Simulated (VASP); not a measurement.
# Al32HO48 (a cell with a defect) in VASP: single point with PBE

Aim: the single point of Al32HO48 (a cell with a defect) with PBE.

Program: VASP 6.6.1. These are calculated values, not measurements. Logs are shortened: lines on timing, memory, paths and dates and some standing lists are left out, and cuts for length are marked.

### 1 The cell of the first run

The cell holds a defect, 81 atoms: a = 10.361 Å, b = 10.361 Å, c = 10.361 Å, α = 55.29°, β = 55.29°, γ = 55.29°.

### 2 Single point, PBE

Contents of INCAR:

```
PREC     = Accurate       # precision mode
ENCUT    = 520            # plane-wave cutoff, eV
EDIFF    = 1E-6           # SCF threshold, eV
ISMEAR   = -1             # smearing method
SIGMA    = 0.01           # smearing width, eV
LREAL    = Auto         
LASPH    = T              # aspherical terms in the spheres
NELM     = 120            # most SCF steps
ALGO     = Normal         # electronic algorithm
ISIF     = 2              # what is computed and relaxed
LWAVE    = F              # write WAVECAR
LCHARG   = F              # write CHGCAR
GGA      = PE             # functional
NELECT   = 384.0        
NBANDS   = 238            # bands
GGA_COMPAT= F
```

Contents of KPOINTS:

```
Automatic mesh
0
Gamma
  1 1 1
  0.25 0.25 0.25
```

Contents of POSCAR:

```
Al32HO48
1.0
    4.8078835200      2.7758328500      8.7484141900
   -4.8078835200      2.7758328500      8.7484141900
    0.0000000000     -5.5516656900      8.7484141900
Al O H
32 48 1
Direct
    0.3334141000      0.3160405800      0.3369602700
    0.4286829100      0.4287388600      0.4270146500
    0.0732083500      0.0756119200      0.0720142300
    0.1772609900      0.1731916600      0.1729510100
    0.3235361400      0.3233248900      0.8219266600
    0.4354835100      0.4231850800      0.9134172000
    0.0760514100      0.0745104800      0.5711732400
    0.1751761100      0.1749171800      0.6785534400
    0.3238536000      0.8251707900      0.3231014300
    0.4266633700      0.9265459700      0.4250362900
    0.0615973700      0.5895543100      0.0624908200
    0.1700104600      0.6823792300      0.1802588100
    0.3246428000      0.8224547600      0.8231719800
    0.4257825700      0.9267131000      0.9247405400
    0.0739407300      0.5745971300      0.5734685300
    0.1764669800      0.6779583300      0.6739074300
    0.8234664400      0.3248548200      0.3232506500
    0.9278935000      0.4271970900      0.4254688900
    0.5748475600      0.0736796300      0.0730941100
    0.6782703000      0.1757540800      0.1744322700
    0.8246859800      0.3255037700      0.8223973400
    0.9260627800      0.4273815200      0.9247797000
    0.5754406200      0.0725726300      0.5747059600
    0.6779773900      0.1771514400      0.6734725800
    0.8223928700      0.8256934800      0.3237346000
    0.9263910900      0.9275600200      0.4249469300
    0.5738134500      0.5737895200      0.0729113100
    0.6731704200      0.6778021800      0.1749393600
    0.8222793200      0.8256827400      0.8219077000
    0.9243274500      0.9321216800      0.9217984700
    0.5764128400      0.5763071500      0.5688706000
    0.6770562700      0.6762407900      0.6753279100
    0.2226499600      0.0297780100      0.3723660200
    0.4735511100      0.1245067600      0.2790055700
    0.0396224400      0.3781148400      0.2145666700
    0.3763423900      0.2217385900      0.0256467200
    0.1288281400      0.2793379000      0.4689174100
    0.2866067700      0.4502912800      0.1300549900
    0.2217983300      0.0259381400      0.8760073600
    0.4724659700      0.1250161200      0.7772662700
    0.0289843900      0.3755070300      0.7209775500
    0.3754369100      0.2210204400      0.5324654400
    0.1255498000      0.2784358700      0.9702076200
    0.2782145600      0.4734047100      0.6241794300
    0.2235358800      0.5279020700      0.3734712000
    0.4723722600      0.6261038100      0.2770749700
    0.0261353900      0.8783213900      0.2215533900
    0.3727385400      0.7158250500      0.0302487300
    0.1253220400      0.7791601400      0.4703502000
    0.2781185500      0.9711094000      0.1239414500
    0.2223548200      0.5296873600      0.8741632200
    0.4725248300      0.6240884800      0.7775326200
    0.0285094800      0.8763941300      0.7207810900
    0.3759967300      0.7226383400      0.5262196200
    0.1251101700      0.7752230200      0.9725777900
    0.2787072600      0.9719654500      0.6243080500
    0.7218621800      0.0288919300      0.3747349900
    0.9724550400      0.1275123800      0.2763878700
    0.5297804900      0.3738000400      0.2231834900
    0.8754087400      0.2227019200      0.0268122500
    0.6261082700      0.2790868200      0.4714078700
    0.7800405200      0.4725349800      0.1239357900
    0.7219347000      0.0311290900      0.8721981700
    0.9729184400      0.1269985000      0.7757495100
    0.5296524500      0.3767522000      0.7173132400
    0.8779370000      0.2241740900      0.5237476900
    0.6265164500      0.2783470100      0.9696380200
    0.7792592800      0.4727496000      0.6231721100
    0.7259696500      0.5290364900      0.3705601400
    0.9756142700      0.6258094100      0.2736229900
    0.5281430100      0.8762177700      0.2204252700
    0.8685060300      0.7283379200      0.0248625700
    0.6257044900      0.7781173600      0.4706410900
    0.7792362200      0.9723886300      0.1233121700
    0.7220475200      0.5283628700      0.8744127200
    0.9719406600      0.6262136400      0.7773469700
    0.5279824400      0.8740691900      0.7224490400
    0.8758426100      0.7221106000      0.5264883200
    0.6232817100      0.7784921800      0.9707519800
    0.7787139800      0.9731097800      0.6233231900
    0.2235231900      0.3770113400      0.1780046800
```

Potentials or basis: VASP PAW PBE potentials, release 64 (Al, O, H).

Launch:

```sh
cat potpaw_PBE.64/Al/POTCAR potpaw_PBE.64/O/POTCAR potpaw_PBE.64/H/POTCAR > POTCAR
mpirun -np 1 vasp_std > vasp.out
```

OUTCAR:

```text
PREC = Accurate
   ENCUT = 520
   EDIFF = 1E-6
   ISMEAR = -1
   LREAL = Auto
   LASPH = T
   NELM = 120
   ISIF = 2
   GGA = PE
   NELECT = 384.0

 ion  position               nearest neighbor table
   1  0.333  0.316  0.337-  34 1.87  42 1.87  37 1.88  59 1.93  38 1.95  45 1.97   2 2.61   8 2.75
                            20 2.78  12 2.95  10 3.23  18 3.34
   2  0.429  0.429  0.427-  46 1.85  44 1.86  61 1.86  59 2.01  45 2.02  42 2.03   1 2.61  27 2.83
                            15 2.83  23 2.85   5 3.21  17 3.22   9 3.23
   3  0.073  0.076  0.072-  60 1.86  47 1.87  39 1.87  43 1.99  50 2.00  58 2.00   4 2.65  22 2.82
                            14 2.82  26 2.82  12 3.21   8 3.22  20 3.23
   4  0.177  0.173  0.173-  33 1.87  36 1.89  35 1.90  50 1.96  58 1.96  43 1.97   3 2.65   9 2.79
                             5 2.81  17 2.84  19 3.26   7 3.26
   5  0.324  0.323  0.822-  43 1.86  44 1.86  40 1.86  36 2.00  65 2.02  51 2.02   6 2.66   4 2.81
                            24 2.83  16 2.84   2 3.21  14 3.24  22 3.24
   6  0.435  0.423  0.913-  52 1.85  67 1.86  65 1.91  38 1.94  36 1.99  51 2.00   5 2.66  31 2.77
                            19 2.81  11 3.00  21 3.21  13 3.27
   7  0.076  0.075  0.571-  33 1.87  66 1.88  53 1.88  56 1.99  64 2.00  37 2.01   8 2.69  10 2.81
                            30 2.81  18 2.82  16 3.24  24 3.25   4 3.26
   8  0.175  0.175  0.679-  39 1.87  41 1.87  42 1.89  64 1.97  56 1.99  37 2.01   7 2.69   1 2.75
                            21 2.81  13 2.82   3 3.22  15 3.26  23 3.27
   9  0.324  0.825  0.323-  49 1.87  50 1.87  46 1.88  54 1.99  33 1.99  71 1.99  10 2.68   4 2.79
[... 37 lines left out ...]
  28  0.673  0.678  0.175-  72 1.87  71 1.87  69 1.88  46 1.96  79 1.99  62 1.99  27 2.67   9 2.80
                            29 2.83  17 2.83  11 3.17  31 3.23  19 3.24
  29  0.822  0.826  0.822-  80 1.86  76 1.87  79 1.88  72 1.96  63 2.00  53 2.01  30 2.70  24 2.81
                            28 2.83  16 2.83  26 3.24  14 3.24  22 3.25
  30  0.924  0.932  0.922-  64 1.85  74 1.87  55 1.92  63 1.97  53 1.98  72 2.01  29 2.70  11 2.73
                            19 2.80   7 2.81  21 3.22  13 3.27  25 3.28
  31  0.576  0.576  0.569-  54 1.87  69 1.88  65 1.88  73 1.97  68 1.99  52 2.01  32 2.69   6 2.77
                            10 2.80  18 2.81  28 3.23  24 3.26  16 3.27
  32  0.677  0.676  0.675-  77 1.87  75 1.87  78 1.87  68 1.99  73 2.00  52 2.00  31 2.69  21 2.81
                            25 2.81  13 2.82  23 3.24  15 3.24  27 3.25
  33  0.223  0.030  0.372-   7 1.87   4 1.87   9 1.99  10 2.00
  34  0.474  0.125  0.279-   1 1.87  10 1.87  20 1.99  19 2.01
  35  0.040  0.378  0.215-  11 1.89   4 1.90  18 2.02  17 2.10
  36  0.376  0.222  0.026-  19 1.88   4 1.89   6 1.99   5 2.00
  37  0.129  0.279  0.469-   1 1.88  18 1.88   7 2.01   8 2.01
  38  0.287  0.450  0.130-  81 1.01   6 1.94   1 1.95  11 2.21  12 2.22
  39  0.222  0.026  0.876-   8 1.87   3 1.87  14 1.98  13 1.99
  40  0.472  0.125  0.777-   5 1.86  14 1.87  23 1.98  24 2.01
  41  0.029  0.376  0.721-  15 1.87   8 1.87  21 1.99  22 1.99
  42  0.375  0.221  0.532-  23 1.87   1 1.87   8 1.89   2 2.03
  43  0.126  0.278  0.970-   5 1.86  22 1.88   4 1.97   3 1.99
  44  0.278  0.473  0.624-   2 1.86   5 1.86  16 1.99  15 1.99
[... 324 lines left out ...]
   EFERMI_NEDOS =   21; number of points for ismear=-14 and -15
   IALGO  =     38    algorithm
   IMIX   =      4    mixing-type and parameters
     AMIX     =   0.40;   BMIX     =  1.00
     AMIX_MAG =   1.60;   BMIX_MAG =  1.00
  volume/ion in A,a.u.               =       8.65        58.36
  Fermi-wavevector in a.u.,A,eV,Ry     =   1.339808  2.531870 24.423627  1.795086
  Thomas-Fermi vector in A             =   2.468171
   LORBIT       =      0    0 simple, 1 ext, 2 COOP (PROOUT), +10 PAW based schemes
   GGA     = PE    functional components
   LHFCALC =     F    Hartree Fock is set to
   AEXX    =    0.0000 exact exchange contribution
   IVDW    =     0    specifies the selected vdW correction
   LEPSILON=     F    determine dielectric tensor
   LRPA    =     F    only Hartree local field effects (RPA)
 non-spin polarized calculation
  energy-cutoff  :      520.00
  volume of cell :      700.53
 maximum number of plane-waves:     18804
 NGX is ok and might be reduce to    80

 number of electron     384.0000031 magnetization

 Free energy of the ion-electron system (eV)
  ---------------------------------------------------
  ext. energy  EPLUGINS =         0.00000000
  ---------------------------------------------------
  free energy    TOTEN  =      -608.82631697 eV

  energy without entropy =     -608.82631697  energy(sigma->0) =     -608.82631697

 E-fermi :   6.1091     XC(G=0): -11.5372

 val. band max:        5.7963338760   @ k =   0.2500   0.2500   0.2500
 cond. band min:      11.9203926559   @ k =   0.2500   0.2500   0.2500
 fundamental gap:      6.1240587798
 Fermi energy:         6.1090833794

 k-point     1 :       0.2500    0.2500    0.2500
  band No.  band energies     occupation
      1     -14.0085      2.00000
      2     -13.0053      2.00000
      3     -12.5608      2.00000
      4     -12.2170      2.00000
      5     -12.1532      2.00000
      6     -12.1343      2.00000
[... 196 lines left out ...]
    203      14.9709      0.00000
    204      15.0341      0.00000
 [bands above 204 left out]

------------------------ aborting loop because EDIFF is reached ----------------------------------------

  FORCE on cell =-STRESS in cart. coord.  units (eV):
  Direction    XX          YY          ZZ          XY          YZ          ZX
  --------------------------------------------------------------------------------------
  -------------------------------------------------------------------------------------
  Total       -5.1986281     -9.0066223     -8.6490009     -0.5367531     -2.0943777      0.9922968
  in kB      -11.8897164    -20.5989318    -19.7810204     -1.2276012     -4.7900247      2.2694694
  external PRESSURE =     -17.4232229 kB  Pullay stress =       0.0000000 kB

 VOLUME and BASIS-vectors are now :
 -----------------------------------------------------------------------------
  energy-cutoff  :      520.00
  volume of cell :      700.53
      direct lattice vectors                 reciprocal lattice vectors
     4.807883520  2.775832850  8.748414190     0.103995864  0.060042040  0.038102144
    -4.807883520  2.775832850  8.748414190    -0.103995864  0.060042040  0.038102144
     0.000000000 -5.551665690  8.748414190     0.000000000 -0.120084080  0.038102144

 POSITION                                       TOTAL-FORCE (eV/Angst)
 -----------------------------------------------------------------------------------
      0.08353     -0.06791      8.62957        -0.000834      0.002543      0.002425
     -0.00027      0.00942     11.23678         0.001880     -0.001838      0.002407
     -0.01156      0.01330      1.93195         0.002830     -0.003286     -0.003083
      0.01956      0.01263      4.57895         0.005558     -0.002393     -0.000649
      0.00102     -2.76748     12.84956         0.000414      0.002833     -0.002788
      0.05913     -2.68747     15.50294        -0.003265      0.003847      0.007811
[... 73 lines left out ...]
     -0.93463      1.40229     20.77877        -0.018638      0.000241     -0.000300
     -0.73795      0.67876      6.81098         0.006811     -0.065899     -0.072092
 -----------------------------------------------------------------------------------
    total drift:                                0.000551      0.028314     -0.007834

  FREE ENERGIE OF THE ION-ELECTRON SYSTEM (eV)
  ---------------------------------------------------
  free  energy   TOTEN  =      -608.8263169732 eV

  energy  without entropy=     -608.8263169732  energy(sigma->0) =     -608.82631697
```

It took 14 min on 1 thread of Oxide Virtual Turin-like, shared host; peak memory 0.96 GiB.

Results:

* Free energy: -608.8263 eV
* Largest force: 0.098 eV/Å

Forces in eV/Å, atoms in the order of the input:
```
Al  -0.001  0.003  0.002
Al   0.002 -0.002  0.002
Al   0.003 -0.003 -0.003
Al   0.006 -0.002 -0.001
Al   0.000  0.003 -0.003
Al  -0.003  0.004  0.008
Al  -0.001 -0.001 -0.002
Al   0.002 -0.001  0.004
Al   0.001  0.001 -0.001
Al   0.001  0.002 -0.003
Al  -0.001  0.008  0.001
Al   0.009  0.006  0.000
Al  -0.001 -0.001 -0.001
Al   0.000 -0.003  0.000
Al  -0.001  0.000  0.003
Al  -0.001  0.000  0.000
Al  -0.001  0.001 -0.001
Al  -0.002 -0.009  0.000
Al   0.005  0.000  0.000
Al  -0.001  0.000  0.001
Al  -0.001 -0.002 -0.002
Al   0.000  0.000  0.001
Al  -0.002 -0.001  0.001
Al  -0.001 -0.003  0.000
Al  -0.002  0.001  0.001
Al  -0.001  0.001  0.002
Al   0.000 -0.001 -0.004
Al  -0.001  0.004  0.003
Al  -0.001 -0.004  0.001
Al  -0.002 -0.004 -0.002
Al  -0.001 -0.003 -0.001
Al  -0.001  0.000  0.001
O    0.018  0.003  0.001
O    0.011  0.022  0.000
O   -0.014 -0.015  0.002
O   -0.015  0.015 -0.002
O    0.007 -0.013  0.000
O   -0.025  0.050  0.061
O    0.023  0.000 -0.004
O    0.009  0.015  0.001
O   -0.010 -0.015  0.000
O   -0.007  0.016  0.003
O    0.009 -0.017  0.001
O   -0.012  0.000  0.001
O    0.012 -0.004 -0.002
O    0.010  0.015  0.000
O   -0.012 -0.015  0.002
O   -0.013  0.019  0.000
O    0.010 -0.016 -0.001
O   -0.020  0.001 -0.001
O    0.017 -0.005  0.001
O    0.007  0.019  0.001
O   -0.009 -0.016  0.000
O   -0.013  0.017 -0.001
O    0.016 -0.019  0.003
O   -0.023  0.003 -0.001
O    0.020  0.000  0.001
O    0.011  0.016  0.002
O   -0.011 -0.011  0.004
O   -0.011  0.020 -0.001
O    0.009 -0.016  0.000
O   -0.017 -0.003  0.001
O    0.019 -0.001 -0.001
O    0.011  0.021  0.002
O   -0.008 -0.016 -0.004
O   -0.009  0.018  0.003
O    0.012 -0.019  0.003
O   -0.018 -0.002  0.001
O    0.024  0.005  0.002
O    0.016  0.013 -0.003
O   -0.012 -0.017  0.001
O   -0.016  0.017 -0.007
O    0.011 -0.017 -0.001
O   -0.017  0.000  0.000
O    0.022  0.001 -0.001
O    0.011  0.016  0.001
O   -0.008 -0.017 -0.001
O   -0.010  0.018  0.000
O    0.009 -0.017 -0.002
O   -0.019  0.000  0.000
H    0.007 -0.066 -0.072
```

Levels at points of the mesh, in eV from the Fermi level:
```csv
k point,band 189,band 190,band 191,band 192,band 193,band 194,band 195,band 196
"(0.25, 0.25, 0.25)",-0.49,-0.47,-0.33,-0.31,5.81,7.31,8.17,8.46
```

Caveat: the k points lie up to 0.79 Å⁻¹ apart; the cell carries a net charge on a neutralising background, which shifts energy and pressure; the cell is charged against a uniform background, so pressure and absolute levels hang on convention.
